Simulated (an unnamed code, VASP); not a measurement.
## Two plane-wave programs on MgS5

```
Mg S
1.0
     4.65034    0.00000    0.00000
    -2.32517    4.02731    0.00000
     0.00000    0.00000    7.35926
Mg S
1 5
Direct
  0.00000 0.00000 0.00000
  0.00000 0.73655 0.50000
  0.73655 0.00000 0.50000
  0.26345 0.26345 0.50000
  0.66667 0.33333 0.00000
  0.33333 0.66667 0.00000
```

Change from the starting cell: species swapped into the Mg5Zn type (P-62m, No. 189).

Alike in both runs: functional PBE; k mesh 6 × 6 × 2; occupations gaussian, width 0.1 eV; no spin polarisation.

The unnamed code relaxed the structure, and its values are those at the end. VASP's run is a single point on that final structure, the one shown.

```csv
,VASP,unnamed code
version,VASP 6.6.1,unnamed code
potentials or method,"VASP PAW PBE potentials, release 64 (Mg_sv, S)","scalar-relativistic, plane waves, PAW"
plane-wave cutoff (eV),840,420
valence electrons in the cell,40,40
```

VASP gave:

```
gap on the k mesh at the Fermi level (eV) : none
pressure (GPa)                            : -0.3
rms of the force components (eV/Å)        : 0.082
```

**Question.** What did the unnamed code give for the same quantities?

**Answer.** gap on the k mesh at the Fermi level (eV): none; pressure (GPa): 0.0; rms of the force components (eV/Å): 0.002.

A gap of «none» marks a metal or a gap that the smearing closes.

The k mesh is coarse, so the values compare programs but aren't converged.

Run times:

|  | unnamed code | VASP |
| --- | --- | --- |
| wall time | 30 s | not given |
| run on | 1 thread | 1 core |
| processor | Arm Neoverse V1 | Intel Xeon Platinum 8259CL (Skylake/Cascade Lake) |
| launch command | `dft run input.yaml --threads 1 --pin off --max-ram 2560MiB --backend cpu --events-out ev --progress --plain --runs-dir out` | `mpirun -np 1 vasp_std > vasp.out` |

Each run was timed once on a shared host, so it is rough. The unnamed code's time covers its whole relaxation, of 6 steps. The unnamed code was a development build.
